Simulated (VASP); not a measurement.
A run of VASP 6.6.1 is set up as follows.

INCAR

```
ALGO = Normal
EDIFF = 1E-6
ENCUT = 520
GGA = PE
ISIF = 2
ISMEAR = 0
LASPH = T
LCHARG = F
LREAL = F
LWAVE = F
NBANDS = 34
NELM = 100
PREC = Accurate
SIGMA = 0.1
```

KPOINTS

```
k-points
0
Gamma
  6 6 6
```

Contents of POSCAR:

```
TmI4
1.0
    6.4754359813      0.0000000000      0.0000000000
    0.0000000000      6.4754359813      0.0000000000
    0.0000000000      0.0000000000      6.4754359813
Tm I
1 4
Direct
    0.0000000000      0.0000000000      0.0000000000
    0.2531422974      0.2531422974      0.2531422974
    0.7468577026      0.7468577026      0.2531422974
    0.2531422974      0.7468577026      0.7468577026
    0.7468577026      0.2531422974      0.7468577026
```

Potentials or basis: VASP PAW PBE potentials, release 64 (Tm, I).

Run with:

```bash
$ cat potpaw_PBE.64/Tm/POTCAR potpaw_PBE.64/I/POTCAR > POTCAR
$ mpirun -np 1 vasp_std > vasp.out
```

Q: Predict the pressure.

A: 0.3 GPa.

Q: What does it give for the band gap on the k mesh?

A: Zero (an odd number of electrons rules out a gap without spin polarisation).

Forces in eV/Å, atoms in the order of the input:
```
Tm   0.000  0.000  0.000
I    0.183  0.183  0.183
I   -0.183 -0.183  0.183
I    0.183 -0.183 -0.183
I   -0.183  0.183 -0.183
```

Caveat: spin-orbit coupling is left out, which moves the levels of the heavy elements; an odd number of electrons without spin polarisation forces a metal; a magnetic or distorted state may lie lower; the run has no spin polarisation; semilocal functionals describe open f shells poorly, which spoils levels, moments and volumes. Spin polarisation is off, so any magnetic state and its effect on volume and gap are missing.

Cost: the PBE single point behind this (5 atoms in its input) took 12 min (wall time) on one MPI rank of Intel Xeon 6975P-C (Granite Rapids). The host was shared with other jobs.
